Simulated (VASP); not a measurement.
# CdS (P6_3mc) in VASP: a series of runs

The runs below take CdS through single point, with PBEsol, r2SCAN.

Everything below comes from runs of VASP 6.6.1. Logs are shortened: lines on timing, memory, paths and dates and some standing lists are left out, and cuts for length are marked.

### 1 The cell of the first run

The structure is hexagonal, space group P6_3mc (No. 186). Conventional cell: a = 4.124 Å, b = 4.124 Å, c = 6.711 Å, α = 90.00°, β = 90.00°, γ = 120.00°. Cd (site symmetry 3m) has 4 S at 2.52 to 2.53 Å within 3.3 Å. Within 3.3 Å of S (site symmetry 3m) lie 4 Cd at 2.52 to 2.53 Å.

### 2 Single point, PBEsol

File INCAR:

```
SYSTEM = CdS
PREC = Accurate
ENCUT = 520
EDIFF = 1E-6
ISMEAR = -1
SIGMA = 0.05
LREAL = Auto
LASPH = .True.
NELM = 80
ALGO = Normal
ISIF = 2
LWAVE = .False.
LCHARG = .False.
GGA = PS
NBANDS = 486
LUSENCCL = .False.
```

File KPOINTS:

```
regular mesh
0
Gamma
  1 1 1
  0 0 0
```

File POSCAR:

```
CdS
1.0
   12.3705040000      0.0000000000      0.0000000000
    0.0000000000     14.2842280000      0.0000000000
    0.0000000000      0.0000000000     13.4212560000
Cd S
48 48
Direct
    0.1666670000      0.0833330000      0.2498970000
    0.1666670000      0.0833330000      0.7498970000
    0.0000000000      0.3333330000      0.2498970000
    0.0000000000      0.3333330000      0.7498970000
    0.5000000000      0.0833330000      0.2498970000
    0.5000000000      0.0833330000      0.7498970000
    0.3333330000      0.3333330000      0.2498970000
    0.3333330000      0.3333330000      0.7498970000
    0.1666670000      0.5833330000      0.2498970000
    0.1666670000      0.5833330000      0.7498970000
    0.0000000000      0.8333330000      0.2498970000
    0.0000000000      0.8333330000      0.7498970000
    0.8333330000      0.0833330000      0.2498970000
    0.8333330000      0.0833330000      0.7498970000
    0.6666670000      0.3333330000      0.2498970000
    0.6666670000      0.3333330000      0.7498970000
    0.5000000000      0.5833330000      0.2498970000
    0.5000000000      0.5833330000      0.7498970000
    0.3333330000      0.8333330000      0.2498970000
    0.3333330000      0.8333330000      0.7498970000
    0.8333330000      0.5833330000      0.2498970000
    0.8333330000      0.5833330000      0.7498970000
    0.6666670000      0.8333330000      0.2498970000
    0.6666670000      0.8333330000      0.7498970000
    0.0000000000      0.1666670000      0.4998970000
    0.0000000000      0.1666670000      0.9998970000
    0.3333330000      0.1666670000      0.4998970000
    0.3333330000      0.1666670000      0.9998970000
    0.1666670000      0.4166670000      0.4998970000
    0.1666670000      0.4166670000      0.9998970000
    0.0000000000      0.6666670000      0.4998970000
    0.0000000000      0.6666670000      0.9998970000
    0.6666670000      0.1666670000      0.4998970000
    0.6666670000      0.1666670000      0.9998970000
    0.5000000000      0.4166670000      0.4998970000
    0.5000000000      0.4166670000      0.9998970000
    0.3333330000      0.6666670000      0.4998970000
    0.3333330000      0.6666670000      0.9998970000
    0.1666670000      0.9166670000      0.4998970000
    0.1666670000      0.9166670000      0.9998970000
    0.8333330000      0.4166670000      0.4998970000
    0.8333330000      0.4166670000      0.9998970000
    0.6666670000      0.6666670000      0.4998970000
    0.6666670000      0.6666670000      0.9998970000
    0.5000000000      0.9166670000      0.4998970000
    0.5000000000      0.9166670000      0.9998970000
    0.8333330000      0.9166670000      0.4998970000
    0.8333330000      0.9166670000      0.9998970000
    0.0000000000      0.1666670000      0.1881030000
    0.0000000000      0.1666670000      0.6881030000
    0.3333330000      0.1666670000      0.1881030000
    0.3333330000      0.1666670000      0.6881030000
    0.1666670000      0.4166670000      0.1881030000
    0.1666670000      0.4166670000      0.6881030000
    0.0000000000      0.6666670000      0.1881030000
    0.0000000000      0.6666670000      0.6881030000
    0.6666670000      0.1666670000      0.1881030000
    0.6666670000      0.1666670000      0.6881030000
    0.5000000000      0.4166670000      0.1881030000
    0.5000000000      0.4166670000      0.6881030000
    0.3333330000      0.6666670000      0.1881030000
    0.3333330000      0.6666670000      0.6881030000
    0.1666670000      0.9166670000      0.1881030000
    0.1666670000      0.9166670000      0.6881030000
    0.8333330000      0.4166670000      0.1881030000
    0.8333330000      0.4166670000      0.6881030000
    0.6666670000      0.6666670000      0.1881030000
    0.6666670000      0.6666670000      0.6881030000
    0.5000000000      0.9166670000      0.1881030000
    0.5000000000      0.9166670000      0.6881030000
    0.8333330000      0.9166670000      0.1881030000
    0.8333330000      0.9166670000      0.6881030000
    0.1666670000      0.0833330000      0.4381030000
    0.1666670000      0.0833330000      0.9381030000
    0.0000000000      0.3333330000      0.4381030000
    0.0000000000      0.3333330000      0.9381030000
    0.5000000000      0.0833330000      0.4381030000
    0.5000000000      0.0833330000      0.9381030000
    0.3333330000      0.3333330000      0.4381030000
    0.3333330000      0.3333330000      0.9381030000
    0.1666670000      0.5833330000      0.4381030000
    0.1666670000      0.5833330000      0.9381030000
    0.0000000000      0.8333330000      0.4381030000
    0.0000000000      0.8333330000      0.9381030000
    0.8333330000      0.0833330000      0.4381030000
    0.8333330000      0.0833330000      0.9381030000
    0.6666670000      0.3333330000      0.4381030000
    0.6666670000      0.3333330000      0.9381030000
    0.5000000000      0.5833330000      0.4381030000
    0.5000000000      0.5833330000      0.9381030000
    0.3333330000      0.8333330000      0.4381030000
    0.3333330000      0.8333330000      0.9381030000
    0.8333330000      0.5833330000      0.4381030000
    0.8333330000      0.5833330000      0.9381030000
    0.6666670000      0.8333330000      0.4381030000
    0.6666670000      0.8333330000      0.9381030000
```

Potentials or basis: VASP PAW PBE potentials, release 64 (Cd, S).

The run is started by

```
$ cat potpaw_PBE.64/Cd/POTCAR potpaw_PBE.64/S/POTCAR > POTCAR
$ mpirun -np 1 vasp_gam > vasp.out
```

OUTCAR:

```text
SYSTEM = CdS
   PREC = Accurate
   ENCUT = 520
   EDIFF = 1E-6
   ISMEAR = -1
   LREAL = Auto
   LASPH = .True.
   NELM = 80
   ISIF = 2
   GGA = PS

 ion  position               nearest neighbor table
   1  0.167  0.083  0.250-  63 2.52  51 2.52  49 2.52  73 2.53
   2  0.167  0.083  0.750-  64 2.52  52 2.52  50 2.52  74 2.53
   3  0.000  0.333  0.250-  49 2.52  53 2.52  65 2.52  75 2.53
   4  0.000  0.333  0.750-  50 2.52  54 2.52  66 2.52  76 2.53
   5  0.500  0.083  0.250-  69 2.52  57 2.52  51 2.52  77 2.53
   6  0.500  0.083  0.750-  70 2.52  58 2.52  52 2.52  78 2.53
[... 88 lines left out ...]
  95  0.667  0.833  0.438-  43 2.52  47 2.52  45 2.52  23 2.53
  96  0.667  0.833  0.938-  44 2.52  48 2.52  46 2.52  24 2.53

  LATTYP: Found a simple orthorhombic cell.
 ALAT       =    12.3705040000
 B/A-ratio  =     1.0849401124
 C/A-ratio  =     1.1547005684

  Lattice vectors:

 A1 = ( -12.3705040000,   0.0000000000,   0.0000000000)
 A2 = (   0.0000000000,   0.0000000000,  13.4212560000)
 A3 = (   0.0000000000,  14.2842280000,   0.0000000000)

Analysis of symmetry for initial positions (statically):
=====================================================================
 Subroutine PRICEL returns following result:

  LATTYP: Found a hexagonal cell.
 ALAT       =     4.1235095803
 C/A-ratio  =     1.6274069138

  Lattice vectors:

 A1 = (  -4.1235095803,  -0.0000000000,   0.0000000000)
 A2 = (   2.0617547902,  -3.5710570000,   0.0000000000)
 A3 = (   0.0000000000,   0.0000000000,   6.7106280000)

  24 primitive cells build up your supercell.

 Routine SETGRP: Setting up the symmetry group for a
 simple orthorhombic supercell.

 Subroutine GETGRP returns: Found  4 space group operations
 (whereof  2 operations were pure point group operations)
 out of a pool of  8 trial point group operations.

The static configuration has the point symmetry C_1h.
 The point group associated with its full space group is C_2v.

Analysis of symmetry for dynamics (positions and initial velocities):
=====================================================================
 Subroutine PRICEL returns following result:

  LATTYP: Found a hexagonal cell.
 ALAT       =     4.1235095803
 C/A-ratio  =     1.6274069138

  Lattice vectors:

 A1 = (  -4.1235095803,  -0.0000000000,   0.0000000000)
 A2 = (   2.0617547902,  -3.5710570000,   0.0000000000)
 A3 = (   0.0000000000,   0.0000000000,   6.7106280000)

[... 89 lines left out ...]
   NELM   =     80;   NELMIN=  2; NELMDL= -5     # of ELM steps
   EDIFF  = 0.1E-05   stopping-criterion for ELM
   LREAL  =      T    real-space projection
   EDIFFG = 0.1E-04   stopping-criterion for IOM
   NSW    =      0    number of steps for IOM
[... 5 lines left out ...]
   TEBEG  =    0.0;   TEEND  =   0.0 temperature during run
   PSTRESS=    0.0 pullay stress
   NELECT =     864.0000    total number of electrons
   NUPDOWN=      -1.0000    fix difference up-down
   EMIN   =  10.00;   EMAX   =-10.00  energy-range for DOS
   EFERMI =   0.00;   METHOD = LEGACY
   ISMEAR =    -1;   SIGMA  =   0.05  broadening in eV -4-tet -1-fermi 0-gaus
   EFERMI_NEDOS =   21; number of points for ismear=-14 and -15
   IALGO  =     38    algorithm
   IMIX   =      4    mixing-type and parameters
     AMIX     =   0.40;   BMIX     =  1.00
     AMIX_MAG =   1.60;   BMIX_MAG =  1.00
  volume/ion in A,a.u.               =      24.70       166.71
  Fermi-wavevector in a.u.,A,eV,Ry     =   1.169231  2.209526 18.600538  1.367101
  Thomas-Fermi vector in A             =   2.305707
   LORBIT       =      0    0 simple, 1 ext, 2 COOP (PROOUT), +10 PAW based schemes
   GGA     = PS    functional components
   LHFCALC =     F    Hartree Fock is set to
   AEXX    =    0.0000 exact exchange contribution
   IVDW    =     0    specifies the selected vdW correction
   LEPSILON=     F    determine dielectric tensor
   LRPA    =     F    only Hartree local field effects (RPA)
 non-spin polarized calculation
  energy-cutoff  :      520.00
  volume of cell :     2371.58
 maximum number of plane-waves:     31882
 NGX is ok and might be reduce to    96

 number of electron     864.0000067 magnetization

 Free energy of the ion-electron system (eV)
  ---------------------------------------------------
  ext. energy  EPLUGINS =         0.00000000
  ---------------------------------------------------
  free energy    TOTEN  =      -325.54271985 eV

  energy without entropy =     -325.54265014  energy(sigma->0) =     -325.54268500

 E-fermi :   1.8309     XC(G=0):  -9.3828

 val. band max:        1.2680139154   @ k =   0.0000   0.0000   0.0000
 cond. band min:       2.3530045378   @ k =   0.0000   0.0000   0.0000
 fundamental gap:      1.0849906224
 Fermi energy:         1.8308666960

 k-point     1 :       0.0000    0.0000    0.0000
  band No.  band energies     occupation
      1     -11.1484      2.00000
      2     -10.9458      2.00000
      3     -10.9458      2.00000
      4     -10.9193      2.00000
      5     -10.9193      2.00000
      6     -10.8921      2.00000
[... 436 lines left out ...]
    443       4.8941      0.00000
    444       4.9310      0.00000
 [bands above 444 left out]

------------------------ aborting loop because EDIFF is reached ----------------------------------------

  FORCE on cell =-STRESS in cart. coord.  units (eV):
  Direction    XX          YY          ZZ          XY          YZ          ZX
  --------------------------------------------------------------------------------------
  -------------------------------------------------------------------------------------
  Total       13.4705737      4.7916565      3.5187276      0.0000000      0.0000000      0.0000000
  in kB        9.1003762      3.2371210      2.3771627      0.0000000      0.0000000      0.0000000
  external PRESSURE =       4.9048866 kB  Pullay stress =       0.0000000 kB

 VOLUME and BASIS-vectors are now :
 -----------------------------------------------------------------------------
  energy-cutoff  :      520.00
  volume of cell :     2371.58
      direct lattice vectors                 reciprocal lattice vectors
    12.370504000  0.000000000  0.000000000     0.080837450  0.000000000  0.000000000
     0.000000000 14.284228000  0.000000000     0.000000000  0.070007284  0.000000000
     0.000000000  0.000000000 13.421256000     0.000000000  0.000000000  0.074508675

 POSITION                                       TOTAL-FORCE (eV/Angst)
 -----------------------------------------------------------------------------------
      2.06175      1.19035      3.35393        -0.000000     -0.025649      0.018585
      2.06175      1.19035     10.06456        -0.000000     -0.025649      0.018585
      0.00000      4.76140      3.35393        -0.000000     -0.025649      0.018585
      0.00000      4.76140     10.06456        -0.000000     -0.025649      0.018585
      6.18525      1.19035      3.35393        -0.000000     -0.025649      0.018585
      6.18525      1.19035     10.06456        -0.000000     -0.025649      0.018585
[... 88 lines left out ...]
      8.24701     11.90352      5.87989        -0.000000     -0.019694     -0.018585
      8.24701     11.90352     12.59052        -0.000000     -0.019694     -0.018585
 -----------------------------------------------------------------------------------
    total drift:                                0.000000      0.000000      0.065792

  FREE ENERGIE OF THE ION-ELECTRON SYSTEM (eV)
  ---------------------------------------------------
  free  energy   TOTEN  =      -325.5427198500 eV

  energy  without entropy=     -325.5426501419  energy(sigma->0) =     -325.54268500
```

Run time: 4.3 min. Hardware: 1 × NVIDIA H100 80GB with 1 thread of AMD EPYC 7R13 (Zen 3), shared host; peak memory 2.2 GiB.

Results:

```yaml
Free_energy: -325.5427 eV
Pressure: 0.5 GPa
Largest_force: 0.032 eV/Å
Band_gap_on_the_k_mesh: 1.08 eV
```

Forces on the atoms (eV/Å):
```
Cd   0.000 -0.026  0.019
Cd   0.000 -0.026  0.019
Cd   0.000 -0.026  0.019
Cd   0.000 -0.026  0.019
Cd   0.000 -0.026  0.019
Cd   0.000 -0.026  0.019
Cd   0.000 -0.026  0.019
Cd   0.000 -0.026  0.019
Cd   0.000 -0.026  0.019
Cd   0.000 -0.026  0.019
Cd   0.000 -0.026  0.019
Cd   0.000 -0.026  0.019
Cd   0.000 -0.026  0.019
Cd   0.000 -0.026  0.019
Cd   0.000 -0.026  0.019
Cd   0.000 -0.026  0.019
Cd   0.000 -0.026  0.019
Cd   0.000 -0.026  0.019
Cd   0.000 -0.026  0.019
Cd   0.000 -0.026  0.019
Cd   0.000 -0.026  0.019
Cd   0.000 -0.026  0.019
Cd   0.000 -0.026  0.019
Cd   0.000 -0.026  0.019
Cd   0.000  0.026  0.019
Cd   0.000  0.026  0.019
Cd   0.000  0.026  0.019
Cd   0.000  0.026  0.019
Cd   0.000  0.026  0.019
Cd   0.000  0.026  0.019
Cd   0.000  0.026  0.019
Cd   0.000  0.026  0.019
Cd   0.000  0.026  0.019
Cd   0.000  0.026  0.019
Cd   0.000  0.026  0.019
Cd   0.000  0.026  0.019
Cd   0.000  0.026  0.019
Cd   0.000  0.026  0.019
Cd   0.000  0.026  0.019
Cd   0.000  0.026  0.019
Cd   0.000  0.026  0.019
Cd   0.000  0.026  0.019
Cd   0.000  0.026  0.019
Cd   0.000  0.026  0.019
Cd   0.000  0.026  0.019
Cd   0.000  0.026  0.019
Cd   0.000  0.026  0.019
Cd   0.000  0.026  0.019
S    0.000  0.020 -0.019
S    0.000  0.020 -0.019
S    0.000  0.020 -0.019
S    0.000  0.020 -0.019
S    0.000  0.020 -0.019
S    0.000  0.020 -0.019
S    0.000  0.020 -0.019
S    0.000  0.020 -0.019
S    0.000  0.020 -0.019
S    0.000  0.020 -0.019
S    0.000  0.020 -0.019
S    0.000  0.020 -0.019
S    0.000  0.020 -0.019
S    0.000  0.020 -0.019
S    0.000  0.020 -0.019
S    0.000  0.020 -0.019
S    0.000  0.020 -0.019
S    0.000  0.020 -0.019
S    0.000  0.020 -0.019
S    0.000  0.020 -0.019
S    0.000  0.020 -0.019
S    0.000  0.020 -0.019
S    0.000  0.020 -0.019
S    0.000  0.020 -0.019
S    0.000 -0.020 -0.019
S    0.000 -0.020 -0.019
S    0.000 -0.020 -0.019
S    0.000 -0.020 -0.019
S    0.000 -0.020 -0.019
S    0.000 -0.020 -0.019
S    0.000 -0.020 -0.019
S    0.000 -0.020 -0.019
S    0.000 -0.020 -0.019
S    0.000 -0.020 -0.019
S    0.000 -0.020 -0.019
S    0.000 -0.020 -0.019
S    0.000 -0.020 -0.019
S    0.000 -0.020 -0.019
S    0.000 -0.020 -0.019
S    0.000 -0.020 -0.019
S    0.000 -0.020 -0.019
S    0.000 -0.020 -0.019
S    0.000 -0.020 -0.019
S    0.000 -0.020 -0.019
S    0.000 -0.020 -0.019
S    0.000 -0.020 -0.019
S    0.000 -0.020 -0.019
S    0.000 -0.020 -0.019
```

Caveat: the k points lie up to 0.51 Å⁻¹ apart; the PAW data sets were made with another functional, which shifts forces and pressure a little.

### 3 Single point, r2SCAN

POSCAR is that of step 2.

File INCAR.step1:

```
ALGO = Normal ; EDIFF = 1E-4
ENCUT = 520 ; GGA = PE
ISMEAR = -1 ; LASPH = True
LCHARG = False ; LREAL = Auto
LUSENCCL = False ; LWAVE = True
NBANDS = 486 ; NELM = 100
PREC = Accurate ; SIGMA = 0.05
```

File INCAR.step2:

```
ALGO = Normal ; EDIFF = 1E-7
ENCUT = 520 ; ISIF = 2
ISMEAR = -1 ; ISTART = 1
LASPH = True ; LCHARG = True
LELF = True ; LMIXTAU = True
LREAL = Auto ; LUSENCCL = False
LVHAR = True ; LWAVE = False
METAGGA = R2SCAN ; NBANDS = 486
NELM = 100 ; PREC = Accurate
SIGMA = 0.05
```

File KPOINTS:

```
k-points
0
Gamma
  1 1 1
```

Potentials or basis: VASP PAW PBE potentials, release 64 (Cd, S).

The run is started by

```
$ cat potpaw_PBE.64/Cd/POTCAR potpaw_PBE.64/S/POTCAR > POTCAR
$ cp INCAR.step1 INCAR
$ mpirun -np 1 vasp_gam > vasp.out
$ cp INCAR.step2 INCAR
$ mpirun -np 1 vasp_gam > vasp.out
```

Run time: 14 min. Hardware: 1 × NVIDIA H100 80GB with 1 thread of AMD EPYC 7R13 (Zen 3), shared host; peak memory 2.6 GiB.

Results (log left out):

| Item | Value |
| --- | --- |
| Free energy | -1423.3210 eV |
| Pressure | 2.2 GPa |
| Largest force | 0.028 eV/Å |
| Band gap on the k mesh | 1.68 eV |

Forces in eV/Å, atoms in the order of the input:
```
Cd   0.000 -0.024  0.016
Cd   0.000 -0.024  0.016
Cd   0.000 -0.024  0.016
Cd   0.000 -0.024  0.016
Cd   0.000 -0.024  0.016
Cd   0.000 -0.024  0.016
Cd   0.000 -0.024  0.016
Cd   0.000 -0.024  0.016
Cd   0.000 -0.024  0.016
Cd   0.000 -0.024  0.016
Cd   0.000 -0.024  0.016
Cd   0.000 -0.024  0.016
Cd   0.000 -0.024  0.016
Cd   0.000 -0.024  0.016
Cd   0.000 -0.024  0.016
Cd   0.000 -0.024  0.016
Cd   0.000 -0.024  0.016
Cd   0.000 -0.024  0.016
Cd   0.000 -0.024  0.016
Cd   0.000 -0.024  0.016
Cd   0.000 -0.024  0.016
Cd   0.000 -0.024  0.016
Cd   0.000 -0.024  0.016
Cd   0.000 -0.024  0.016
Cd   0.000  0.024  0.016
Cd   0.000  0.024  0.016
Cd   0.000  0.024  0.016
Cd   0.000  0.024  0.016
Cd   0.000  0.024  0.016
Cd   0.000  0.024  0.016
Cd   0.000  0.024  0.016
Cd   0.000  0.024  0.016
Cd   0.000  0.024  0.016
Cd   0.000  0.024  0.016
Cd   0.000  0.024  0.016
Cd   0.000  0.024  0.016
Cd   0.000  0.024  0.016
Cd   0.000  0.024  0.016
Cd   0.000  0.024  0.016
Cd   0.000  0.024  0.016
Cd   0.000  0.024  0.016
Cd   0.000  0.024  0.016
Cd   0.000  0.024  0.016
Cd   0.000  0.024  0.016
Cd   0.000  0.024  0.016
Cd   0.000  0.024  0.016
Cd   0.000  0.024  0.016
Cd   0.000  0.024  0.016
S    0.000  0.018 -0.016
S    0.000  0.018 -0.016
S    0.000  0.018 -0.016
S    0.000  0.018 -0.016
S    0.000  0.018 -0.016
S    0.000  0.018 -0.016
S    0.000  0.018 -0.016
S    0.000  0.018 -0.016
S    0.000  0.018 -0.016
S    0.000  0.018 -0.016
S    0.000  0.018 -0.016
S    0.000  0.018 -0.016
S    0.000  0.018 -0.016
S    0.000  0.018 -0.016
S    0.000  0.018 -0.016
S    0.000  0.018 -0.016
S    0.000  0.018 -0.016
S    0.000  0.018 -0.016
S    0.000  0.018 -0.016
S    0.000  0.018 -0.016
S    0.000  0.018 -0.016
S    0.000  0.018 -0.016
S    0.000  0.018 -0.016
S    0.000  0.018 -0.016
S    0.000 -0.018 -0.016
S    0.000 -0.018 -0.016
S    0.000 -0.018 -0.016
S    0.000 -0.018 -0.016
S    0.000 -0.018 -0.016
S    0.000 -0.018 -0.016
S    0.000 -0.018 -0.016
S    0.000 -0.018 -0.016
S    0.000 -0.018 -0.016
S    0.000 -0.018 -0.016
S    0.000 -0.018 -0.016
S    0.000 -0.018 -0.016
S    0.000 -0.018 -0.016
S    0.000 -0.018 -0.016
S    0.000 -0.018 -0.016
S    0.000 -0.018 -0.016
S    0.000 -0.018 -0.016
S    0.000 -0.018 -0.016
S    0.000 -0.018 -0.016
S    0.000 -0.018 -0.016
S    0.000 -0.018 -0.016
S    0.000 -0.018 -0.016
S    0.000 -0.018 -0.016
S    0.000 -0.018 -0.016
```

Stress tensor (GPa, compression positive):
```
2.60 0.00 0.00
0.00 2.08 0.00
0.00 0.00 1.97
```

Levels at points of the mesh, in eV from the valence-band top:
```csv
k point,band 430,band 431,band 432,band 433,band 434,band 435
"(0.00, 0.00, 0.00)",-0.05,0.00,0.00,1.68,3.26,3.33
```

Caveat: the k points lie up to 0.51 Å⁻¹ apart; the PAW data sets were made with another functional, which shifts forces and pressure a little.
